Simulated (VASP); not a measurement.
# MoSe2 in VASP: a series of runs

The runs below take MoSe2 through single point, with LDA, r2SCAN+rVV10.

All numbers are computed with VASP 6.6.1; they aren't measurements. Logs are shortened: lines on timing, memory, paths and dates and some standing lists are left out, and cuts for length are marked.

### Step 1. The cell of the first run

The cell holds a slab with vacuum, 6 atoms: a = 3.304 Å, b = 3.304 Å, c = 44.295 Å, α = 90.00°, β = 90.00°, γ = 120.00°.

### Step 2. Single point, LDA

File INCAR:

```
SYSTEM = MoSe2
PREC     = Accurate       ! precision mode
ENCUT    = 400            ! plane-wave cutoff, eV
EDIFF    = 1E-6           ! SCF threshold, eV
ISMEAR   = 0              ! smearing method
SIGMA    = 0.01           ! smearing width, eV
LREAL    = .FALSE.        ! projectors in reciprocal space
LASPH    = .TRUE.         ! aspherical terms in the spheres
NELM     = 120            ! most SCF steps
ALGO     = Normal         ! electronic algorithm
ISIF     = 2              ! what is computed and relaxed
LWAVE    = .FALSE.        ! write WAVECAR
LCHARG   = .FALSE.        ! write CHGCAR
LDIPOL   = .TRUE.       
IDIPOL   = 3            
DIPOL    = 0.5 0.5 0.316
NBANDS   = 35             ! bands
GGA_COMPAT= .FALSE.      
NELMDL   = -8
```

File KPOINTS:

```
regular mesh
0
G
  12 12 1
  0 0 0
```

File POSCAR:

```
MoSe2
1.0
    3.3043263688      0.0000000000      0.0000000000
   -1.6521631844      2.8616305778      0.0000000000
    0.0000000000      0.0000000000     44.2954452752
Mo Se
2 4
Direct
    0.3333333333      0.6666666667      0.2420160535
    0.6666666667      0.3333333333      0.3901031142
    0.6666666667      0.3333333333      0.2794492948
    0.6666666667      0.3333333333      0.2046204590
    0.3333333333      0.6666666667      0.4274987087
    0.3333333333      0.6666666667      0.3526698729
```

Potentials or basis: VASP PAW LDA potentials, release 64 (Mo_sv, Se).

Launch:

```
$ cat potpaw_LDA.64/Mo_sv/POTCAR potpaw_LDA.64/Se/POTCAR > POTCAR
$ mpirun -np 1 vasp_std > vasp.out
```

OUTCAR:

```text
SYSTEM = MoSe2
   PREC = Accurate
   ENCUT = 400
   EDIFF = 1E-6
   ISMEAR = 0
   LREAL = .FALSE.
   LASPH = .TRUE.
   NELM = 120
   ISIF = 2
   NELMDL = -8

 ion  position               nearest neighbor table
   1  0.333  0.667  0.242-   4 2.53   4 2.53   4 2.53   3 2.53   3 2.53   3 2.53
   2  0.667  0.333  0.390-   5 2.53   5 2.53   5 2.53   6 2.53   6 2.53   6 2.53
   3  0.667  0.333  0.279-   1 2.53   1 2.53   1 2.53
   4  0.667  0.333  0.205-   1 2.53   1 2.53   1 2.53
   5  0.333  0.667  0.427-   2 2.53   2 2.53   2 2.53
   6  0.333  0.667  0.353-   2 2.53   2 2.53   2 2.53

  LATTYP: Found a hexagonal cell.
 ALAT       =     3.3043263688
 C/A-ratio  =    13.4052875931

  Lattice vectors:

 A1 = (   3.3043263688,   0.0000000000,   0.0000000000)
 A2 = (  -1.6521631844,   2.8616305778,   0.0000000000)
 A3 = (   0.0000000000,   0.0000000000,  44.2954452752)

Analysis of symmetry for initial positions (statically):
=====================================================================
 Subroutine PRICEL returns:
 Original cell was already a primitive cell.

 Routine SETGRP: Setting up the symmetry group for a
 hexagonal supercell.

 Subroutine GETGRP returns: Found 12 space group operations
 (whereof  6 operations were pure point group operations)
 out of a pool of 24 trial point group operations.

The static configuration has the point symmetry C_3v.
 The point group associated with its full space group is D_3d.

Analysis of symmetry for dynamics (positions and initial velocities):
=====================================================================
 Subroutine PRICEL returns:
 Original cell was already a primitive cell.

 Routine SETGRP: Setting up the symmetry group for a
 hexagonal supercell.

 Subroutine GETGRP returns: Found 12 space group operations
 (whereof  6 operations were pure point group operations)
 out of a pool of 24 trial point group operations.

The dynamic configuration has the point symmetry C_3v.
 The point group associated with its full space group is D_3d.

 Subroutine INISYM returns: Found 12 space group operations
 (whereof  6 operations are pure point group operations),
 and found     1 'primitive' translations

----------------------------------------------------------------------------------------

                                     Primitive cell

  volume of cell :     418.8472

[... 97 lines left out ...]
   ISYM   =      2    0-nonsym 1-usesym 2-fastsym
   POTIM  = 0.5000    time-step for ionic-motion
   TEBEG  =    0.0;   TEEND  =   0.0 temperature during run
   PSTRESS=    0.0 pullay stress
   NELECT =      52.0000    total number of electrons
   NUPDOWN=      -1.0000    fix difference up-down
   EMIN   =  10.00;   EMAX   =-10.00  energy-range for DOS
   EFERMI =   0.00;   METHOD = LEGACY
   ISMEAR =     0;   SIGMA  =   0.01  broadening in eV -4-tet -1-fermi 0-gaus
   EFERMI_NEDOS =   21; number of points for ismear=-14 and -15
   IALGO  =     38    algorithm
   IMIX   =      4    mixing-type and parameters
     AMIX     =   0.40;   BMIX     =  1.00
     AMIX_MAG =   1.60;   BMIX_MAG =  1.00
  volume/ion in A,a.u.               =      69.81       471.09
  Fermi-wavevector in a.u.,A,eV,Ry     =   0.816690  1.543321  9.074856  0.666983
  Thomas-Fermi vector in A             =   1.927004
   LORBIT       =      0    0 simple, 1 ext, 2 COOP (PROOUT), +10 PAW based schemes
   GGA     = CA    functional components
   LHFCALC =     F    Hartree Fock is set to
   AEXX    =    0.0000 exact exchange contribution
   IVDW    =     0    specifies the selected vdW correction
   LEPSILON=     F    determine dielectric tensor
   LRPA    =     F    only Hartree local field effects (RPA)
 non-spin polarized calculation
 Gauss-broadening in eV      SIGMA  =   0.01
  energy-cutoff  :      400.00
  volume of cell :      418.85
 maximum number of plane-waves:      7741
 NGX is ok and might be reduce to    24
   NGX = 11   NGY = 11   NGZ =145

 number of electron      52.0000000 magnetization

 dipolmoment           0.000000      0.000000     -0.000007 electrons x Angstroem

 Free energy of the ion-electron system (eV)
  ---------------------------------------------------
  ext. energy  EPLUGINS =         0.00000000
  ---------------------------------------------------
  free energy    TOTEN  =       -45.08420080 eV

  energy without entropy =      -45.08420080  energy(sigma->0) =      -45.08420080

 E-fermi :  -1.8842     XC(G=0):  -3.4487

 val. band max:       -2.0219254517   @ k =   0.0000   0.0000   0.0000
 cond. band min:      -0.8226334067   @ k =   0.1667   0.1667   0.0000
 fundamental gap:      1.1992920451
 Fermi energy:        -1.8841779102

 k-point     1 :       0.0000    0.0000    0.0000
  band No.  band energies     occupation
      1     -62.6989      2.00000
      2     -62.6989      2.00000
      3     -37.0543      2.00000
      4     -37.0541      2.00000
      5     -36.8686      2.00000
      6     -36.8686      2.00000
[... 711 lines left out ...]
     34       2.1149      0.00000
     35       3.9143      0.00000

------------------------ aborting loop because EDIFF is reached ----------------------------------------

 vacuum level on the upper side and lower side of the slab       (xc-potential included)        -0.139        -0.140

  FORCE on cell =-STRESS in cart. coord.  units (eV):
  Direction    XX          YY          ZZ          XY          YZ          ZX
  --------------------------------------------------------------------------------------
  -------------------------------------------------------------------------------------
  Total       -3.6674382     -3.6674382     -2.4233129      0.0000000      0.0000000     -0.0000000
  in kB      -14.0287123    -14.0287123     -9.2696747      0.0000000      0.0000000     -0.0000000
  external PRESSURE =     -12.4423665 kB  Pullay stress =       0.0000000 kB

 VOLUME and BASIS-vectors are now :
 -----------------------------------------------------------------------------
  energy-cutoff  :      400.00
  volume of cell :      418.85
      direct lattice vectors                 reciprocal lattice vectors
     3.304326369  0.000000000  0.000000000     0.302633544  0.174725558  0.000000000
    -1.652163184  2.861630578  0.000000000     0.000000000  0.349451116  0.000000000
     0.000000000  0.000000000 44.295445275     0.000000000  0.000000000  0.022575685

 POSITION                                       TOTAL-FORCE (eV/Angst)
 -----------------------------------------------------------------------------------
     -0.00000      1.90775     10.72021        -0.000000     -0.000000     -0.009656
      1.65216      0.95388     17.27979         0.000000     -0.000000      0.009656
      1.65216      0.95388     12.37833         0.000000      0.000000     -0.222501
      1.65216      0.95388      9.06375        -0.000000      0.000000      0.305953
     -0.00000      1.90775     18.93625        -0.000000      0.000000     -0.305953
     -0.00000      1.90775     15.62167         0.000000     -0.000000      0.222501
 -----------------------------------------------------------------------------------
    total drift:                                0.000000      0.000000     -0.000146

  FREE ENERGIE OF THE ION-ELECTRON SYSTEM (eV)
  ---------------------------------------------------
  free  energy   TOTEN  =       -45.0842007973 eV

  energy  without entropy=      -45.0842007973  energy(sigma->0) =      -45.08420080

 vacuum level on the upper side and lower side of the slab         3.257         3.256
```

OSZICAR:

```text
N       E                     dE             d eps       ncg     rms          rms(c)
DAV:   1     0.356573915547E+03    0.35657E+03   -0.22835E+04  1738   0.945E+02
DAV:   2    -0.173405168253E+02   -0.37391E+03   -0.36612E+03  1753   0.250E+02
DAV:   3    -0.465277138345E+02   -0.29187E+02   -0.28816E+02  1668   0.646E+01
[... 18 lines left out ...]
DAV:  22    -0.450841751424E+02   -0.17069E-04   -0.58752E-07  1131   0.158E-03    0.105E-03
DAV:  23    -0.450841921447E+02   -0.17002E-04   -0.57729E-07  1061   0.182E-03    0.486E-04
DAV:  24    -0.450841969813E+02   -0.48367E-05   -0.12751E-07  1030   0.813E-04    0.143E-04
DAV:  25    -0.450842000432E+02   -0.30619E-05   -0.80178E-08   949   0.578E-04    0.714E-05
DAV:  26    -0.450842007973E+02   -0.75411E-06   -0.16332E-08   843   0.307E-04
   1 F= -.45084201E+02 E0= -.45084201E+02  d E =-.154296E-86
```

It took 11 min on 1 thread of Oxide Virtual Turin-like, shared host; peak memory 0.36 GiB.

Results:

| Property | Result |
| --- | --- |
| Free energy | -45.0842 eV |
| Largest force | 0.306 eV/Å |
| Band gap on the k mesh | 1.20 eV (least direct gap 1.44 eV) |

Forces in eV/Å, atoms in the order of the input:
```
Mo   0.000  0.000 -0.010
Mo   0.000  0.000  0.010
Se   0.000  0.000 -0.223
Se   0.000  0.000  0.306
Se   0.000  0.000 -0.306
Se   0.000  0.000  0.223
```

### Step 3. Single point, r2SCAN+rVV10

POSCAR is that of step 2.

File INCAR.step1:

```
SYSTEM = MoSe2
PREC = Accurate ; ENCUT = 440
ISMEAR = -1 ; SIGMA = 0.02
LREAL = .FALSE. ; LASPH = .TRUE.
NELM = 120 ; LDIPOL = .TRUE.
IDIPOL = 3 ; DIPOL = 0.5 0.5 0.316
NBANDS = 35 ; GGA = PE
ALGO = Normal ; EDIFF = 1E-5
LWAVE = .TRUE. ; LCHARG = .FALSE.
GGA_COMPAT = .FALSE. ; NELMDL = -8
```

File INCAR.step2:

```
SYSTEM = MoSe2
PREC = Accurate ; ENCUT = 440
EDIFF = 1E-6 ; ISMEAR = -1
SIGMA = 0.02 ; LREAL = .FALSE.
LASPH = .TRUE. ; NELM = 120
ALGO = Normal ; ISIF = 2
LWAVE = .FALSE. ; LCHARG = .FALSE.
LDIPOL = .TRUE. ; IDIPOL = 3
DIPOL = 0.5 0.5 0.316 ; METAGGA = R2SCAN
LMIXTAU = .TRUE. ; LUSE_VDW = .TRUE.
IVDW_NL = 2 ; BPARAM = 11.95
CPARAM = 0.0093 ; NBANDS = 35
ISTART = 1 ; GGA_COMPAT = .FALSE.
```

File KPOINTS:

```
Automatic mesh
0
G
  12 12 1
  0 0 0
```

Potentials or basis: VASP PAW PBE potentials, release 64 (Mo_sv, Se).

Launch:

```
$ cat potpaw_PBE.64/Mo_sv/POTCAR potpaw_PBE.64/Se/POTCAR > POTCAR
$ cp INCAR.step1 INCAR
$ mpirun -np 1 vasp_std > vasp.out
$ cp INCAR.step2 INCAR
$ mpirun -np 1 vasp_std > vasp.out
```

Run time: 56 min. Hardware: 1 thread of Oxide Virtual Turin-like, shared host; peak memory 1.2 GiB.

It converged, with:

* Free energy: -112.6338 eV
* Largest force: 0.062 eV/Å
* Band gap on the k mesh: 1.34 eV (least direct gap 1.54 eV)

Forces in eV/Å, atoms in the order of the input:
```
Mo   0.000  0.000 -0.001
Mo   0.000  0.000  0.001
Se   0.000  0.000  0.057
Se   0.000  0.000 -0.062
Se   0.000  0.000  0.062
Se   0.000  0.000 -0.057
```

Levels at points of the mesh, in eV from the valence-band top:
```
           k point  band 24  band 25  band 26  band 27  band 28  band 29
(0.00, 0.00, 0.00)    -1.49    -0.61     0.00     2.78     2.78     2.81
(0.50, 0.00, 0.00)    -0.98    -0.97    -0.94     1.80     1.82     2.18
```

Caveat: the PAW data sets were made with another functional, which shifts forces and pressure a little.
